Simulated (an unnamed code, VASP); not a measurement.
Sn5PbS6 in VASP and in the unnamed code

```xyz
12
Lattice="4.1551 0.0000 0.0000 0.0000 4.1551 0.0000 0.0000 0.0000 17.6316" Properties=species:S:1:pos:R:3 pbc="T T T"
Sn    0.0000    0.0000   11.7399
Sn    2.0776    2.0776   14.6592
Sn    2.0776    2.0776    2.9724
Sn    0.0000    0.0000    5.8916
Sn    2.0776    2.0776    8.8158
Pb    0.0000    0.0000    0.0000
S     0.0000    0.0000   14.6252
S     2.0776    2.0776   17.6316
S     0.0000    0.0000    3.0063
S     2.0776    2.0776    5.8825
S     0.0000    0.0000    8.8158
S     2.0776    2.0776   11.7491
```

Alike in both runs: task single point; functional PBE; k mesh 6 × 6 × 2; occupations gaussian, width 0.2 eV; no spin polarisation.

|  | VASP | unnamed code |
| --- | --- | --- |
| version | VASP 6.6.1 | unnamed code |
| potentials or method | VASP PAW PBE potentials, release 64 (Sn_d, Pb_d, S) | scalar-relativistic, plane waves, PAW |
| plane-wave cutoff (eV) | 500 | 420 |
| valence electrons in the cell | 120 | 120 |

```tsv
	VASP	unnamed code	unnamed code less VASP
gap on the k mesh at the Fermi level (eV)	0.25	0.25	+0.002
least direct gap on the mesh (eV)	0.25	0.25	+0.002
pressure (GPa)	-0.1	-0.1	+0.06
```

The functional is the same, so the differences come from potentials, cutoffs and numerics.

Neither program's run includes spin-orbit coupling.

Time and hardware:

|  | VASP | unnamed code |
| --- | --- | --- |
| wall time | not given | 45 s |
| run on | 1 core | 1 thread |
| processor | Intel Xeon 8259CL | Intel Xeon at 2.5 GHz (Skylake/Cascade Lake) |
| launch command | `mpirun -np 1 vasp_std > vasp.out` | `dft run input.yaml --threads 1 --pin off --max-ram 2560MiB --backend cpu --events-out ev --progress --plain --runs-dir out` |

Each run was timed once on a shared host, so it is rough. A run may also have computed things that aren't shown. The unnamed code was a development build.
